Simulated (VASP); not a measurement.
The system is Si.

```xyz
4
Lattice="3.8313 0.0000 0.0000 -1.9157 3.3180 0.0000 0.0000 0.0000 6.3326" Properties=species:S:1:pos:R:3 pbc="T T T"
Si    0.0000    2.2120    0.3990
Si    0.0000    2.2120    2.7673
Si    1.9157    1.1060    3.5653
Si    1.9157    1.1060    5.9336
```

This isn't the form of Si at room conditions, which is diamond.

Base run:

* Program: VASP 6.6.1
* Functional: PBEsol
* Potentials or basis: VASP PAW PBE potentials, release 64 (Si)
* Cutoff: 500 eV
* k mesh: 7 × 7 × 4
* Occupations: gaussian, width 0.1 eV
* Spin: no spin polarisation

Its results: band gap on the k mesh 0.36 eV (least direct gap 0.95 eV); pressure -0.3 GPa; largest force 0.011 eV/Å.

The run is repeated on the same cell with these changes: functional from PBEsol to revPBE. What comes out?

Band gap on the k mesh 0.52 eV (least direct gap 1.08 eV); pressure 2.4 GPa; largest force 0.009 eV/Å.

revPBE binds less tightly than PBEsol, so the same cell stands under more pressure.

Caveats: the PAW data sets were made with another functional, which shifts forces and pressure a little.

A k mesh can miss the band edges.

Wall time of the runs with 4 atoms in the input: revPBE single point, 18 s; PBEsol single point, 18 s. They ran on one MPI rank of AMD EPYC 7R13 (Zen 3). Launch command: `mpirun -np 1 vasp_std > vasp.out`. Each time covers all that its run computed. The hosts were shared with other jobs, which can slow a run.
